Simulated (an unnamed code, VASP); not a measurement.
Two plane-wave programs on MoSe2

```xyz
3
Lattice="3.1260 0.0000 0.0000 -1.5630 2.7072 0.0000 0.0000 0.0000 32.0000" Properties=species:S:1:pos:R:3 pbc="T T T"
Mo    0.0000    0.0000   16.0000
Se    0.0000    1.8048   17.7735
Se    1.5630    0.9024   14.2265
```

Alike in both runs: task single point; functional PBE; dispersion D3(BJ); k mesh 15 × 15 × 1; occupations gaussian, width 0.1 eV; no spin polarisation.

|  | VASP | unnamed code |
| --- | --- | --- |
| version | VASP 6.6.1 | unnamed code |
| potentials or method | VASP PAW PBE potentials, release 64 (Mo_sv, Se) | scalar-relativistic, plane waves, PAW |
| plane-wave cutoff (eV) | 400 | 420 |
| valence electrons in the cell | 26 | 46 |

|  | VASP | unnamed code | unnamed code less VASP |
| --- | --- | --- | --- |
| gap on the k mesh at the Fermi level (eV) | none | none | - |
| rms of the force components (eV/Å) | 0.083 | 0.063 | -0.0203 |

Atom by atom the forces differ by 0.020 eV/Å (rms over components). A gap of «none» marks a metal or a gap that the smearing closes. VASP's potentials hold 26 valence electrons a cell and the unnamed code's 46, so a difference there can come from the potentials and not from the codes.

Time and hardware:

|  | VASP | unnamed code |
| --- | --- | --- |
| wall time | not given | 4.5 s |
| run on | 1 core | 2 threads |
| processor | AMD EPYC 7R13 | Intel Xeon 6975P-C (Granite Rapids) |
| launch command | `mpirun -np 1 vasp_std > vasp.out` | `dft run input.yaml --threads 2 --pin off --max-ram 6144MiB --backend cpu --events-out ev --progress --plain --runs-dir out` |

Each run was timed once on a host shared with other jobs, which can slow it. A time includes anything else that the run computed. The unnamed code was a development build.
